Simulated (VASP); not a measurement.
## Se: relaxation of cell and atoms with PBE

The system is Se.

```
CELL_PARAMETERS angstrom
4.36620 0.00000 0.00000
-2.18310 3.78124 0.00000
0.00000 0.00000 4.95360
ATOMIC_POSITIONS crystal
Se 0.22540 0.00000 0.33333
Se 0.00000 0.22540 0.66667
Se 0.77460 0.77460 0.00000
```

```yaml
Program: VASP 6.6.1
Task: relaxation of cell and atoms
Functional: PBE
Potentials_or_basis: VASP PAW PBE potentials, release 64 (Se)
Cutoff: 500 eV
k_mesh: 7 × 7 × 5
Occupations: gaussian, width 0.02 eV
Spin: no spin polarisation
Dipole_correction: no
Further_INCAR_settings: ALGO = Normal; EDIFF = 1e-07; IBRION = 2; EDIFFG = -0.01; NSW = 80; ISIF = 3
```

```json
{"Relaxed volume": "29.70 Å³/atom", "Relaxed cell": "a = 4.515 Å, b = 4.515 Å, c = 5.047 Å, α = 90.00°, β = 90.00°, γ = 120.00°", "Space group after relaxing (to 0.1 Å)": "P3_121 (No. 152)", "Energy gained by relaxing": "13.5 meV/atom", "Ionic steps": "16", "Pressure after relaxing": "0.0 GPa", "Band gap on the k mesh": "1.42 eV (least direct gap 1.55 eV)"}
```

The path:
```csv
step,energy change (eV),largest force (eV/Å),pressure (GPa),volume (Å³)
1,0.0000,0.4327,2.91,81.78
2,-0.0048,0.5154,-2.12,87.77
3,-0.0349,0.0941,0.10,84.78
4,-0.0349,0.0847,0.15,84.72
5,-0.0362,0.0649,0.13,85.00
6,-0.0377,0.0147,0.09,85.68
7,-0.0377,0.0076,0.09,85.77
8,-0.0382,0.0187,0.02,86.14
9,-0.0391,0.0518,-0.18,87.25
10,-0.0388,0.1151,-0.51,89.48
11,-0.0393,0.0738,-0.31,88.06
12,-0.0394,0.0698,-0.28,88.12
13,-0.0397,0.0572,-0.23,88.30
14,-0.0402,0.0308,-0.12,88.67
15,-0.0404,0.0256,0.12,89.41
16,-0.0405,0.0016,0.02,89.10
```

Final structure:
```yaml
crystal:
  lattice:
    - [4.51508, 0.00000, 0.00000]
    - [-2.25754, 3.91017, 0.00000]
    - [0.00000, 0.00000, 5.04689]
  atoms:
    - { symbol: Se, position: [0.21948, 0.00000, 0.33333] }
    - { symbol: Se, position: [0.00000, 0.21948, 0.66667] }
    - { symbol: Se, position: [0.78052, 0.78052, 0.00000] }
```

Levels at points of the mesh, in eV from the valence-band top:
```
           k point  band 6  band 7  band 8  band 9  band 10  band 11  band 12  band 13
(0.00, 0.00, 0.00)   -3.37   -1.79   -1.79   -0.26     1.97     1.97     2.34     5.96
```

Run time: 3.1 min on 1 thread of Intel(R) Xeon(R) Platinum 8375C CPU @ 2.90GHz (Ice Lake), with other jobs on the host, peak memory 0.2 GiB.

A k mesh can miss the band edges. PBE usually gives volumes a little too large and moduli too small.
